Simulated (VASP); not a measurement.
# Li (Im-3m) in VASP: a series of runs, part 2 of 2

VASP 6.6.1.

**5. Single point, PBEsol**

This run uses another cell than the first one, of 20.40 Å³/atom.

Input file INCAR:

```
SYSTEM = Li
ALGO     = Normal         ! electronic algorithm
EDIFF    = 1E-6           ! SCF threshold, eV
ENCUT    = 750            ! plane-wave cutoff, eV
GGA      = PS             ! functional
GGA_COMPAT= .FALSE.      
ISIF     = 2              ! what is computed and relaxed
ISMEAR   = -1             ! smearing method
LASPH    = .TRUE.         ! aspherical terms in the spheres
LCHARG   = .FALSE.        ! write CHGCAR
LREAL    = .FALSE.        ! projectors in reciprocal space
LWAVE    = .FALSE.        ! write WAVECAR
NBANDS   = 8              ! bands
NELM     = 120            ! most SCF steps
PREC     = Accurate       ! precision mode
SIGMA    = 0.1            ! smearing width, eV
```

Input file KPOINTS:

```
k-points
0
G
  17 17 17
  0 0 0
```

Input file POSCAR:

```
Li
1.0
    1.7212636082      1.7212636082      1.7212636082
   -1.7212636082      1.7212636082      1.7212636082
   -1.7212636082     -1.7212636082      1.7212636082
Li
1
Direct
    0.0000000000      0.0000000000      0.0000000000
```

Potentials or basis: VASP PAW PBE potentials, release 64 (Li_sv).

The run is started by

```console
cat potpaw_PBE.64/Li_sv/POTCAR > POTCAR
mpirun -np 1 vasp_std > vasp.out
```

OUTCAR:

```text
SYSTEM = Li
   EDIFF = 1E-6
   ENCUT = 750
   GGA = PS
   ISIF = 2
   ISMEAR = -1
   LASPH = .TRUE.
   LREAL = .FALSE.
   NELM = 120
   PREC = Accurate

 ion  position               nearest neighbor table
   1  0.000  0.000  0.000-

  LATTYP: Found a body centered cubic cell.
 ALAT       =     3.4425272164

  Lattice vectors:

 A1 = (   1.7212636082,  -1.7212636082,  -1.7212636082)
 A2 = (   1.7212636082,   1.7212636082,   1.7212636082)
 A3 = (  -1.7212636082,  -1.7212636082,   1.7212636082)

Analysis of symmetry for initial positions (statically):
=====================================================================
 Subroutine PRICEL returns:
 Original cell was already a primitive cell.

 Routine SETGRP: Setting up the symmetry group for a
 body centered cubic supercell.

 Subroutine GETGRP returns: Found 48 space group operations
 (whereof 48 operations were pure point group operations)
 out of a pool of 48 trial point group operations.

The static configuration has the point symmetry O_h .

[... 157 lines left out ...]
 E-fermi :   0.6204     XC(G=0):  -7.0024

 val. band max:        0.5835437375   @ k =   0.1765  -0.4706   0.1765
 cond. band min:       0.6349849216   @ k =   0.4118   0.2941   0.1765
 fundamental gap:      0.0514411841
 Fermi energy:         0.6203878613

 k-point     1 :       0.0000    0.0000    0.0000
  band No.  band energies     occupation
      1     -45.3055      2.00000
      2      -2.9499      2.00000
      3      15.1753      0.00000
      4      15.1753      0.00000
      5      15.1753      0.00000
      6      19.8860      0.00000
      7      19.8860      0.00000
      8      19.8860      0.00000
[... 243 lines left out ...]
 k-point    24 :       0.3529    0.1765   -0.0000
  band No.  band energies     occupation
      1     -45.2919      2.00000
      2      -1.1794      2.00000
      3       8.5870      0.00000
      4       9.8666      0.00000
      5      12.3277      0.00000
      6      17.3575      0.00000
      7      17.9453      0.00000
      8      20.8711      0.00000

 [... further k-points ...]

------------------------ aborting loop because EDIFF is reached ----------------------------------------

  FORCE on cell =-STRESS in cart. coord.  units (eV):
  Direction    XX          YY          ZZ          XY          YZ          ZX
  --------------------------------------------------------------------------------------
  -------------------------------------------------------------------------------------
  Total       -0.0247781     -0.0247781     -0.0247781     -0.0000000     -0.0000000     -0.0000000
  in kB       -1.9461542     -1.9461542     -1.9461542     -0.0000000     -0.0000000     -0.0000000
  external PRESSURE =      -1.9461542 kB  Pullay stress =       0.0000000 kB

 VOLUME and BASIS-vectors are now :
 -----------------------------------------------------------------------------
  energy-cutoff  :      750.00
  volume of cell :       20.40
      direct lattice vectors                 reciprocal lattice vectors
     1.721263608  1.721263608  1.721263608     0.290484268  0.000000000  0.290484268
    -1.721263608  1.721263608  1.721263608    -0.290484268  0.290484268  0.000000000
    -1.721263608 -1.721263608  1.721263608     0.000000000 -0.290484268  0.290484268

 POSITION                                       TOTAL-FORCE (eV/Angst)
 -----------------------------------------------------------------------------------
      0.00000      0.00000      0.00000         0.000000      0.000000     -0.000000
 -----------------------------------------------------------------------------------
    total drift:                                0.000000     -0.000000     -0.000000

  FREE ENERGIE OF THE ION-ELECTRON SYSTEM (eV)
  ---------------------------------------------------
  free  energy   TOTEN  =        -1.9742871282 eV

  energy  without entropy=       -1.9576292848  energy(sigma->0) =       -1.96595821
```

stdout:

```text
POSCAR found type information on POSCAR Li
 POSCAR found :  1 types and       1 ions
 scaLAPACK will be used
 -----------------------------------------------------------------------------
|                                                                             |
|                                                                             |
|     You enforced a specific xc type in the INCAR file but a different       |
|     I HOPE YOU KNOW WHAT YOU ARE DOING!                                     |
|                                                                             |
 -----------------------------------------------------------------------------

 LDA part: xc-table for (Slater+PW92), standard interpolation
 POSCAR, INCAR and KPOINTS ok, starting setup
 FFT: planning ... GRIDC
 FFT: planning ... GRID_SOFT
 FFT: planning ... GRID
 WAVECAR not read
 entering main loop
```

Wall time 20 s (1 thread of Intel Xeon 8481C, shared host); peak memory 0.17 GiB.

What came out:

```
Free energy            : -1.9743 eV
Pressure               : -0.2 GPa
Band gap on the k mesh : zero (an odd number of electrons rules out a gap without spin polarisation)
```

Caveat: the PAW data sets were made with another functional, which shifts forces and pressure a little.

**6. Summary**

| cell | k mesh | gap on the mesh (eV) | pressure (GPa) |
| --- | --- | --- | --- |
| a = 2.962 Å, angles 70.5, 109.5, 70.5°, 1 atom | 17 × 17 × 17 | none | 0.1 |
| a = 2.971 Å, angles 70.5, 109.5, 70.5°, 1 atom | 16 × 16 × 16 | none | -0.1 |
| a = 2.971 Å, angles 70.5, 109.5, 70.5°, 1 atom | 17 × 17 × 17 | none | -0.1 |
| a = 2.981 Å, angles 70.5, 109.5, 70.5°, 1 atom | 17 × 17 × 17 | none | -0.2 |

Alike in all rows: task single point; level PBEsol; potentials or basis VASP PAW PBE potentials, release 64 (Li_sv); no spin polarisation; cutoff (eV) 750; smearing fermi-dirac 0.1 eV.

Caveats: the PAW data sets were made with another functional, which shifts forces and pressure a little.

Absolute energies hang on the potentials; compare differences alone.

The gap in the log of VASP goes by the Fermi energy; the results here count the filled bands.